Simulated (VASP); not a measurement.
ReP, 2 atoms in the cell. The structure is cubic, space group Fm-3m (No. 225). Conventional cell: a = 4.932 Å, b = 4.932 Å, c = 4.932 Å, α = 90.00°, β = 90.00°, γ = 90.00°. Within 3.3 Å of Re (site symmetry m-3m) lie 6 P at 2.47 Å. P (site symmetry m-3m) has 6 Re at 2.47 Å within 3.3 Å. 

- Program: VASP 6.6.1
- Task: single point
- Functional: PBEsol
- Potentials or basis: VASP PAW PBE potentials, release 64 (Re, P)
- Cutoff: 520 eV
- k mesh: 12 × 12 × 12
- Occupations: gaussian, width 0.05 eV
- Spin: no spin polarisation
- Dipole correction: no
- Further INCAR settings: ALGO = Normal; EDIFF = 1e-06; NBANDS = 13

Potentials or basis: VASP PAW PBE potentials, release 64 (Re, P).

Launch:

```bash
$ cat potpaw_PBE.64/Re/POTCAR potpaw_PBE.64/P/POTCAR > POTCAR
$ mpirun -np 1 vasp_std > vasp.out
```

Hardware: 1 thread of AMD EPYC 7R13 Processor (Zen 3), on a shared host.

Q: How long does it take, and how much memory?

A: Run time: 27 s on 1 thread of AMD EPYC 7R13 Processor (Zen 3), with other jobs on the host, peak memory 0.14 GiB. Counts: scf iterations 13, k points 72.
